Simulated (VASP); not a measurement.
# NbTe2 in VASP: a series of runs, part 2 of 2

VASP 6.6.1.

**4. Single point, PBE+D3(BJ)**

This run uses another cell than the first one.

The input, INCAR:

```
ALGO = Normal
DIPOL = 0.5 0.5 0.500
EDIFF = 1E-6
ENCUT = 400
GGA = PE
GGA_COMPAT = False
IDIPOL = 3
ISIF = 2
ISMEAR = 0
IVDW = 12
LASPH = True
LCHARG = False
LDIPOL = True
LREAL = False
LWAVE = False
NBANDS = 20
NELM = 120
NELMDL = -8
PREC = Accurate
SIGMA = 0.1
```

The input, KPOINTS:

```
k-points
0
Gamma
  15 15 1
```

The input, POSCAR:

```
NbTe2
1.0
    3.5940000000      0.0000000000      0.0000000000
   -1.7970000000      3.1124953012      0.0000000000
    0.0000000000      0.0000000000     32.0000000000
Nb Te
1 2
Direct
    0.0000000000      0.0000000000      0.5000000000
    0.3333333333      0.6666666667      0.5566093750
    0.6666666667      0.3333333333      0.4433906250
```

Potentials or basis: VASP PAW PBE potentials, release 64 (Nb_sv, Te).

Started as:

```
$ cat potpaw_PBE.64/Nb_sv/POTCAR potpaw_PBE.64/Te/POTCAR > POTCAR
$ mpirun -np 1 vasp_std > vasp.out
```

OUTCAR:

```text
EDIFF = 1E-6
   ENCUT = 400
   GGA = PE
   ISIF = 2
   ISMEAR = 0
   IVDW = 12
   LASPH = True
   LREAL = False
   NELM = 120
   NELMDL = -8
   PREC = Accurate
 IVDW          = 12

 ion  position               nearest neighbor table
   1  0.000  0.000  0.500-   2 2.75   3 2.75   2 2.75   3 2.75   3 2.75   2 2.75
   2  0.333  0.667  0.557-   1 2.75   1 2.75   1 2.75
   3  0.667  0.333  0.443-   1 2.75   1 2.75   1 2.75

  LATTYP: Found a hexagonal cell.
 ALAT       =     3.5940000000
 C/A-ratio  =     8.9037284363

  Lattice vectors:

 A1 = (   3.5940000000,   0.0000000000,   0.0000000000)
 A2 = (  -1.7970000000,   3.1124953012,   0.0000000000)
 A3 = (   0.0000000000,   0.0000000000,  32.0000000000)

Analysis of symmetry for initial positions (statically):
=====================================================================
 Subroutine PRICEL returns:
 Original cell was already a primitive cell.

 Routine SETGRP: Setting up the symmetry group for a
 hexagonal supercell.

 Subroutine GETGRP returns: Found 12 space group operations
 (whereof 12 operations were pure point group operations)
 out of a pool of 24 trial point group operations.

The static configuration has the point symmetry D_3d.

Analysis of symmetry for dynamics (positions and initial velocities):
=====================================================================
 Subroutine PRICEL returns:
 Original cell was already a primitive cell.

 Routine SETGRP: Setting up the symmetry group for a
 hexagonal supercell.

 Subroutine GETGRP returns: Found 12 space group operations
 (whereof 12 operations were pure point group operations)
 out of a pool of 24 trial point group operations.

The dynamic configuration has the point symmetry D_3d.

 Subroutine INISYM returns: Found 12 space group operations
 (whereof 12 operations are pure point group operations),
 and found     1 'primitive' translations

----------------------------------------------------------------------------------------

                                     Primitive cell

  volume of cell :     357.9619

  direct lattice vectors                    reciprocal lattice vectors
     3.594000000  0.000000000  0.000000000     0.278241514  0.160642813  0.000000000
    -1.797000000  3.112495301  0.000000000     0.000000000  0.321285626  0.000000000
     0.000000000  0.000000000 32.000000000     0.000000000  0.000000000  0.031250000

  length of vectors
     3.594000000  3.594000000 32.000000000     0.321285626  0.321285626  0.031250000

  position of ions in fractional coordinates (direct lattice)
     0.000000000  0.000000000  0.500000000
     0.333333333  0.666666667  0.556609375
     0.666666667  0.333333333  0.443390625

  ion indices of the primitive-cell ions
   primitive index   ion index
                 1           1
                 2           2
                 3           3

----------------------------------------------------------------------------------------

 KPOINTS: k-points

Automatic generation of k-mesh.
 Grid dimensions read from file:
 generate k-points for:   15   15    1

 Generating k-lattice:

  Cartesian coordinates                     Fractional coordinates (reciprocal lattice)
     0.018549434  0.010709521  0.000000000     0.066666667 -0.000000000  0.000000000
     0.000000000  0.021419042  0.000000000     0.000000000  0.066666667  0.000000000
     0.000000000  0.000000000  0.031250000     0.000000000  0.000000000  1.000000000

  Length of vectors
     0.021419042  0.021419042  0.031250000

  Shift w.r.t. Gamma in fractional coordinates (k-lattice)
     0.000000000  0.000000000  0.000000000

 Subroutine IBZKPT returns following result:
 ===========================================

 Found     27 irreducible k-points:

 Following reciprocal coordinates:
            Coordinates               Weight
  0.000000  0.000000  0.000000      1.000000
  0.066667 -0.000000  0.000000      6.000000
  0.133333 -0.000000  0.000000      6.000000
  0.200000  0.000000  0.000000      6.000000
  0.266667 -0.000000  0.000000      6.000000
  0.333333 -0.000000  0.000000      6.000000
[... 16 lines left out ...]
  0.333333  0.200000  0.000000     12.000000
  0.400000  0.200000  0.000000      6.000000
 [... further k-points ...]
   k-points           NKPTS =     27   k-points in BZ     NKDIM =     27   number of bands    NBANDS=     20
   number of dos      NEDOS =    301   number of ions     NIONS =      3
   total plane-waves  NPLWV = 120960
   dimension x,y,z NGX =    24 NGY =   24 NGZ =  210
   dimension x,y,z NGXF=    48 NGYF=   48 NGZF=  420
   ions per type =               1   2
   NGX,Y,Z   is equivalent  to a cutoff of  11.10, 11.10, 10.91 a.u.
   NGXF,Y,Z  is equivalent  to a cutoff of  22.20, 22.20, 21.82 a.u.
 SYSTEM =  unknown system
   PREC   = accura    normal or accurate (medium, high low for compatibility)
   ISTART =      0    job   : 0-new  1-cont  2-samecut
   ICHARG =      2    charge: 1-file 2-atom 10-const
   ISPIN  =      1    spin polarized calculation?
   LNONCOLLINEAR =      F non collinear calculations
   LSORBIT =      F    spin-orbit coupling
   LASPH  =      T    aspherical Exc in radial PAW
   ENCUT  =  400.0 eV  29.40 Ry    5.42 a.u.   5.86  5.86 52.18*2*pi/ulx,y,z
   NELM   =    120;   NELMIN=  2; NELMDL= -8     # of ELM steps
   EDIFF  = 0.1E-05   stopping-criterion for ELM
   LREAL  =      F    real-space projection
   EDIFFG = 0.1E-04   stopping-criterion for IOM
   NSW    =      0    number of steps for IOM
   IBRION =     -1    ionic relax: 0-MD 1-quasi-New 2-CG
   NFREE  =      0    steps in history (QN), initial steepest desc. (CG)
   ISIF   =      2    stress and relaxation
   ISYM   =      2    0-nonsym 1-usesym 2-fastsym
   POTIM  = 0.5000    time-step for ionic-motion
   TEBEG  =    0.0;   TEEND  =   0.0 temperature during run
   PSTRESS=    0.0 pullay stress
   NELECT =      25.0000    total number of electrons
   NUPDOWN=      -1.0000    fix difference up-down
   EMIN   =  10.00;   EMAX   =-10.00  energy-range for DOS
   EFERMI =   0.00;   METHOD = LEGACY
   ISMEAR =     0;   SIGMA  =   0.10  broadening in eV -4-tet -1-fermi 0-gaus
   EFERMI_NEDOS =   21; number of points for ismear=-14 and -15
   IALGO  =     38    algorithm
   IMIX   =      4    mixing-type and parameters
     AMIX     =   0.40;   BMIX     =  1.00
     AMIX_MAG =   1.60;   BMIX_MAG =  1.00
  volume/ion in A,a.u.               =     119.32       805.22
  Fermi-wavevector in a.u.,A,eV,Ry     =   0.674180  1.274016  6.184103  0.454519
  Thomas-Fermi vector in A             =   1.750821
   LORBIT       =      0    0 simple, 1 ext, 2 COOP (PROOUT), +10 PAW based schemes
   GGA     = PE    functional components
   LHFCALC =     F    Hartree Fock is set to
   AEXX    =    0.0000 exact exchange contribution
   IVDW    =    12    specifies the selected vdW correction
   LEPSILON=     F    determine dielectric tensor
   LRPA    =     F    only Hartree local field effects (RPA)
 non-spin polarized calculation
 Gauss-broadening in eV      SIGMA  =   0.10
  energy-cutoff  :      400.00
  volume of cell :      357.96
 maximum number of plane-waves:      6542
 NGX is ok and might be reduce to    24
   NGX = 11   NGY = 11   NGZ =105

 number of electron      24.9999997 magnetization

 dipolmoment           0.000000      0.000000     -0.000000 electrons x Angstroem

 Free energy of the ion-electron system (eV)
  ---------------------------------------------------
  ext. energy  EPLUGINS =         0.00000000
  ---------------------------------------------------
  free energy    TOTEN  =       -17.67627593 eV

  energy without entropy =      -17.66700316  energy(sigma->0) =      -17.67163955

 E-fermi :  -1.8241     XC(G=0):  -2.6163

 val. band max:       -1.8475567890   @ k =   0.0667  -0.0000   0.0000
 cond. band min:      -1.8207454071   @ k =   0.1333   0.1333   0.0000
 fundamental gap:      0.0268113819
 Fermi energy:        -1.8241360967

 k-point     1 :       0.0000    0.0000    0.0000
  band No.  band energies     occupation
      1     -56.9803      2.00000
      2     -33.0477      2.00000
      3     -33.0477      2.00000
      4     -33.0453      2.00000
      5     -14.4984      2.00000
      6     -13.5951      2.00000
[... 541 lines left out ...]
     19       3.7649      0.00000
     20       5.1029      0.00000

 [... further k-points ...]

------------------------ aborting loop because EDIFF is reached ----------------------------------------

 vacuum level on the upper side and lower side of the slab       (xc-potential included)        -0.007        -0.007

 Edisp (eV)   -1.20646

 E8    (eV) :    -0.5954

  FORCE on cell =-STRESS in cart. coord.  units (eV):
  Direction    XX          YY          ZZ          XY          YZ          ZX
  --------------------------------------------------------------------------------------
  -------------------------------------------------------------------------------------
  Total       1.15614     1.15614     2.64057     0.00000     0.00000     0.00000
  in kB       5.17470     5.17470    11.81876     0.00000     0.00000     0.00000
  external pressure =        7.39 kB  Pullay stress =        0.00 kB

 VOLUME and BASIS-vectors are now :
 -----------------------------------------------------------------------------
  energy-cutoff  :      400.00
  volume of cell :      357.96
      direct lattice vectors                 reciprocal lattice vectors
     3.594000000  0.000000000  0.000000000     0.278241514  0.160642813  0.000000000
    -1.797000000  3.112495301  0.000000000     0.000000000  0.321285626  0.000000000
     0.000000000  0.000000000 32.000000000     0.000000000  0.000000000  0.031250000

 POSITION                                       TOTAL-FORCE (eV/Angst)
 -----------------------------------------------------------------------------------
      0.00000      0.00000     16.00000         0.000000      0.000000      0.000000
     -0.00000      2.07500     17.81150         0.000000     -0.000000      0.753335
      1.79700      1.03750     14.18850        -0.000000      0.000000     -0.753335
 -----------------------------------------------------------------------------------
    total drift:                               -0.000000     -0.000000      0.000000

  FREE ENERGIE OF THE ION-ELECTRON SYSTEM (eV)
  ---------------------------------------------------
  free  energy   TOTEN  =       -18.8827383244 eV

  energy  without entropy=      -18.8734655456  energy(sigma->0) =      -18.87810193

 vacuum level on the upper side and lower side of the slab         2.771         2.771
```

OSZICAR:

```text
N       E                     dE             d eps       ncg     rms          rms(c)
DAV:   1     0.124250317458E+03    0.12425E+03   -0.95391E+03  1488   0.720E+02
DAV:   2    -0.269691624018E+01   -0.12695E+03   -0.12324E+03  1484   0.193E+02
DAV:   3    -0.179633132701E+02   -0.15266E+02   -0.15116E+02  2140   0.546E+01
[... 17 lines left out ...]
DAV:  21    -0.176762448218E+02   -0.18729E-04   -0.27651E-07  1176   0.301E-03    0.143E-03
DAV:  22    -0.176762681606E+02   -0.23339E-04   -0.74550E-07  1124   0.300E-03    0.205E-03
DAV:  23    -0.176762720586E+02   -0.38980E-05   -0.63173E-08  1072   0.154E-03    0.110E-03
DAV:  24    -0.176762751722E+02   -0.31136E-05   -0.57399E-08   956   0.110E-03    0.538E-04
DAV:  25    -0.176762759348E+02   -0.76258E-06   -0.11495E-08   948   0.764E-04
   1 F= -.18882738E+02 E0= -.18878102E+02  d E =-.927278E-02
```

Run time: 3.2 min. Hardware: 1 thread of Intel Xeon 8481C, shared host; peak memory 0.39 GiB.

What came out:

```
Free energy                : -18.8827 eV
Largest force              : 0.753 eV/Å
Band gap on the k mesh     : zero (an odd number of electrons rules out a gap without spin polarisation)
Dispersion energy per atom : -0.402 eV
```

Forces on the atoms (eV/Å):
```
Nb   0.000  0.000  0.000
Te   0.000  0.000  0.753
Te   0.000  0.000 -0.753
```

Levels at points of the mesh, in eV from the Fermi level:
| k point | band 9 | band 10 | band 11 | band 12 | band 13 | band 14 | band 15 | band 16 | band 17 | band 18 |
| --- | --- | --- | --- | --- | --- | --- | --- | --- | --- | --- |
| (0.00, 0.00, 0.00) | -2.05 | -2.05 | -0.20 | 0.15 | 0.15 | 1.36 | 1.36 | 3.98 | 4.13 | 4.16 |

Caveat: spin-orbit coupling is left out, which moves the levels of the heavy elements; an odd number of electrons without spin polarisation forces a metal; a magnetic or distorted state may lie lower.

**5. The runs side by side**

```tsv
cell	gap on the mesh (eV)	largest force (eV/Å)
a = 3.403, b = 3.403, c = 32.000 Å, angles 90.0, 90.0, 120.0°, 3 atoms, atomic positions A	none	0.32
a = 3.498, b = 3.498, c = 32.000 Å, angles 90.0, 90.0, 120.0°, 3 atoms, atomic positions B	none	3.42
a = 3.594, b = 3.594, c = 32.000 Å, angles 90.0, 90.0, 120.0°, 3 atoms, atomic positions C	none	0.75
```

Alike in all rows: task single point; level PBE+D3(BJ); potentials or basis VASP PAW PBE potentials, release 64 (Nb_sv, Te); no spin polarisation; k mesh 15 × 15 × 1; cutoff (eV) 400; smearing gaussian 0.1 eV.

Caveats: spin-orbit coupling is left out, which moves the levels of the heavy elements; an odd number of electrons without spin polarisation forces a metal; a magnetic or distorted state may lie lower.

Absolute energies hang on the potentials; compare differences alone.

The gap in the log of VASP goes by the Fermi energy; the results here count the filled bands.